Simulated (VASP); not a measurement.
# MgSe (Fm-3m) in VASP: single point with PBE

Aim: the single point of MgSe with PBE.

All numbers are computed with VASP 6.6.1; they aren't measurements. Logs are shortened: lines on timing, memory, paths and dates and some standing lists are left out, and cuts for length are marked.

### Step 1. The cell of the first run

It takes space group Fm-3m (No. 225, cubic). Conventional cell: a = 5.473 Å, b = 5.473 Å, c = 5.473 Å, α = 90.00°, β = 90.00°, γ = 90.00°. Mg (site symmetry m-3m) has 6 Se at 2.74 Å within 3.6 Å. Within 3.6 Å of Se (site symmetry m-3m) lie 6 Mg at 2.74 Å.

### Step 2. Single point, PBE

The input, INCAR:

```
SYSTEM = MgSe
ALGO = Normal
EDIFF = 1E-6
ENCUT = 600
GGA = PE
GGA_COMPAT = .FALSE.
ISIF = 2
ISMEAR = 0
LASPH = .TRUE.
LCHARG = .TRUE.
LELF = .TRUE.
LREAL = .FALSE.
LVHAR = .TRUE.
LWAVE = .FALSE.
NBANDS = 11
NELM = 120
PREC = Accurate
SIGMA = 0.01
```

The input, KPOINTS:

```
k-points
0
G
  8 8 8
  0 0 0
```

The input, POSCAR:

```
MgSe
1.0
    0.0000000000      2.7362693762      2.7362693762
    2.7362693762      0.0000000000      2.7362693762
    2.7362693762      2.7362693762      0.0000000000
Mg Se
1 1
Direct
    0.0000000000      0.0000000000      0.0000000000
    0.5000000000      0.5000000000      0.5000000000
```

Potentials or basis: VASP PAW PBE potentials, release 64 (Mg, Se).

Run with:

```sh
$ cat potpaw_PBE.64/Mg/POTCAR potpaw_PBE.64/Se/POTCAR > POTCAR
$ mpirun -np 1 vasp_std > vasp.out
```

OUTCAR:

```text
SYSTEM = MgSe
   EDIFF = 1E-6
   ENCUT = 600
   GGA = PE
   ISIF = 2
   ISMEAR = 0
   LASPH = .TRUE.
   LREAL = .FALSE.
   NELM = 120
   PREC = Accurate

 ion  position               nearest neighbor table
   1  0.000  0.000  0.000-   2 2.74   2 2.74   2 2.74   2 2.74   2 2.74   2 2.74
   2  0.500  0.500  0.500-   1 2.74   1 2.74   1 2.74   1 2.74   1 2.74   1 2.74

  LATTYP: Found a face centered cubic cell.
 ALAT       =     5.4725387524

  Lattice vectors:

 A1 = (   0.0000000000,   2.7362693762,   2.7362693762)
 A2 = (   2.7362693762,   0.0000000000,   2.7362693762)
 A3 = (   2.7362693762,   2.7362693762,   0.0000000000)

Analysis of symmetry for initial positions (statically):
=====================================================================
 Subroutine PRICEL returns:
 Original cell was already a primitive cell.

 Routine SETGRP: Setting up the symmetry group for a
 face centered cubic supercell.

 Subroutine GETGRP returns: Found 48 space group operations
 (whereof 48 operations were pure point group operations)
 out of a pool of 48 trial point group operations.

The static configuration has the point symmetry O_h .

Analysis of symmetry for dynamics (positions and initial velocities):
=====================================================================
 Subroutine PRICEL returns:
 Original cell was already a primitive cell.

 Routine SETGRP: Setting up the symmetry group for a
 face centered cubic supercell.

 Subroutine GETGRP returns: Found 48 space group operations
 (whereof 48 operations were pure point group operations)
 out of a pool of 48 trial point group operations.

The dynamic configuration has the point symmetry O_h .

 Subroutine INISYM returns: Found 48 space group operations
 (whereof 48 operations are pure point group operations),
 and found     1 'primitive' translations

----------------------------------------------------------------------------------------

                                     Primitive cell

  volume of cell :      40.9738

  direct lattice vectors                    reciprocal lattice vectors
     0.000000000  2.736269376  2.736269376    -0.182730547  0.182730547  0.182730547
     2.736269376  0.000000000  2.736269376     0.182730547 -0.182730547  0.182730547
     2.736269376  2.736269376  0.000000000     0.182730547  0.182730547 -0.182730547

  length of vectors
     3.869669262  3.869669262  3.869669262     0.316498592  0.316498592  0.316498592

  position of ions in fractional coordinates (direct lattice)
     0.000000000  0.000000000  0.000000000
[... 81 lines left out ...]
   NSW    =      0    number of steps for IOM
   IBRION =     -1    ionic relax: 0-MD 1-quasi-New 2-CG
   NFREE  =      0    steps in history (QN), initial steepest desc. (CG)
   ISIF   =      2    stress and relaxation
   ISYM   =      2    0-nonsym 1-usesym 2-fastsym
   POTIM  = 0.5000    time-step for ionic-motion
   TEBEG  =    0.0;   TEEND  =   0.0 temperature during run
   PSTRESS=    0.0 pullay stress
   NELECT =       8.0000    total number of electrons
   NUPDOWN=      -1.0000    fix difference up-down
   EMIN   =  10.00;   EMAX   =-10.00  energy-range for DOS
   EFERMI =   0.00;   METHOD = LEGACY
   ISMEAR =     0;   SIGMA  =   0.01  broadening in eV -4-tet -1-fermi 0-gaus
   EFERMI_NEDOS =   21; number of points for ismear=-14 and -15
   IALGO  =     38    algorithm
   IMIX   =      4    mixing-type and parameters
     AMIX     =   0.40;   BMIX     =  1.00
     AMIX_MAG =   1.60;   BMIX_MAG =  1.00
  volume/ion in A,a.u.               =      20.49       138.25
  Fermi-wavevector in a.u.,A,eV,Ry     =   0.949735  1.794740 12.272420  0.901997
  Thomas-Fermi vector in A             =   2.078046
   LORBIT       =      0    0 simple, 1 ext, 2 COOP (PROOUT), +10 PAW based schemes
   GGA     = PE    functional components
   LHFCALC =     F    Hartree Fock is set to
   AEXX    =    0.0000 exact exchange contribution
   IVDW    =     0    specifies the selected vdW correction
   LEPSILON=     F    determine dielectric tensor
   LRPA    =     F    only Hartree local field effects (RPA)
 non-spin polarized calculation
 Gauss-broadening in eV      SIGMA  =   0.01
  energy-cutoff  :      600.00
  volume of cell :       40.97
 maximum number of plane-waves:      1384
   NGX = 15   NGY = 15   NGZ = 15

 number of electron       8.0000000 magnetization

 Free energy of the ion-electron system (eV)
  ---------------------------------------------------
  ext. energy  EPLUGINS =         0.00000000
  ---------------------------------------------------
  free energy    TOTEN  =        -7.48804330 eV

  energy without entropy =       -7.48804330  energy(sigma->0) =       -7.48804330

 E-fermi :   3.2161     XC(G=0):  -9.4418

 val. band max:        3.1287972230   @ k =   0.0000   0.0000   0.0000
 cond. band min:       4.9107707415   @ k =   0.5000   0.5000   0.0000
 fundamental gap:      1.7819735185
 Fermi energy:         3.2160518085

 k-point     1 :       0.0000    0.0000    0.0000
  band No.  band energies     occupation
      1      -9.7502      2.00000
      2       3.1288      2.00000
      3       3.1288      2.00000
      4       3.1288      2.00000
      5       5.6468      0.00000
      6      10.5445      0.00000
      7      10.5445      0.00000
      8      10.5445      0.00000
      9      13.0772      0.00000
     10      13.0772      0.00000
     11      14.0931      0.00000
[... 309 lines left out ...]
 k-point    24 :      -0.3750    0.2500    0.1250
  band No.  band energies     occupation
      1      -8.4915      2.00000
      2      -1.2441      2.00000
      3       0.9375      2.00000
      4       1.9353      2.00000
      5       7.8416      0.00000
      6       8.5271      0.00000
      7      10.8480      0.00000
      8      12.1469      0.00000
      9      14.1527      0.00000
     10      14.7963      0.00000
     11      17.1780      0.00000

 [... further k-points ...]
[... 5 lines left out ...]
  --------------------------------------------------------------------------------------
  -------------------------------------------------------------------------------------
  Total        0.2839514      0.2839514      0.2839514      0.0000000      0.0000000      0.0000000
  in kB       11.1031972     11.1031972     11.1031972      0.0000000      0.0000000      0.0000000
  external PRESSURE =      11.1031972 kB  Pullay stress =       0.0000000 kB

 VOLUME and BASIS-vectors are now :
 -----------------------------------------------------------------------------
  energy-cutoff  :      600.00
  volume of cell :       40.97
      direct lattice vectors                 reciprocal lattice vectors
     0.000000000  2.736269376  2.736269376    -0.182730547  0.182730547  0.182730547
     2.736269376  0.000000000  2.736269376     0.182730547 -0.182730547  0.182730547
     2.736269376  2.736269376  0.000000000     0.182730547  0.182730547 -0.182730547

 POSITION                                       TOTAL-FORCE (eV/Angst)
 -----------------------------------------------------------------------------------
      0.00000      0.00000      0.00000        -0.000000     -0.000000      0.000000
      2.73627      2.73627      2.73627         0.000000      0.000000     -0.000000
 -----------------------------------------------------------------------------------
    total drift:                               -0.000000     -0.000000      0.000000

  FREE ENERGIE OF THE ION-ELECTRON SYSTEM (eV)
  ---------------------------------------------------
  free  energy   TOTEN  =        -7.4880432970 eV

  energy  without entropy=       -7.4880432970  energy(sigma->0) =       -7.48804330
```

OSZICAR:

```text
N       E                     dE             d eps       ncg     rms          rms(c)
DAV:   1     0.264677953514E+02    0.26468E+02   -0.36189E+03   654   0.647E+02
DAV:   2    -0.608653113859E+01   -0.32554E+02   -0.30558E+02   788   0.106E+02
DAV:   3    -0.778364132169E+01   -0.16971E+01   -0.16939E+01   789   0.246E+01
DAV:   4    -0.779233671022E+01   -0.86954E-02   -0.86948E-02   709   0.207E+00
DAV:   5    -0.779239233923E+01   -0.55629E-04   -0.55628E-04   760   0.165E-01    0.297E+00
DAV:   6    -0.753133075403E+01    0.26106E+00   -0.46025E-01   698   0.253E+00    0.187E+00
DAV:   7    -0.748859305713E+01    0.42738E-01   -0.20801E-01   731   0.183E+00    0.940E-01
DAV:   8    -0.748813752647E+01    0.45553E-03   -0.10033E-02   683   0.531E-01    0.254E-01
DAV:   9    -0.748803507087E+01    0.10246E-03   -0.30370E-04   728   0.924E-02    0.119E-01
DAV:  10    -0.748804627177E+01   -0.11201E-04   -0.13985E-04   710   0.508E-02    0.238E-02
DAV:  11    -0.748804308924E+01    0.31825E-05   -0.19584E-05   719   0.178E-02    0.580E-03
DAV:  12    -0.748804329701E+01   -0.20777E-06   -0.66548E-07   404   0.482E-03
   1 F= -.74880433E+01 E0= -.74880433E+01  d E =-.284984E-37
```

Run time: 6.5 s. Hardware: 1 thread of Intel Xeon 6975P-C (Granite Rapids), shared host; peak memory 0.17 GiB.

Results:

```yaml
Free_energy: -7.4880 eV
Pressure: 1.1 GPa
Band_gap_on_the_k_mesh: 1.78 eV, indirect (least direct gap 2.52 eV)
```
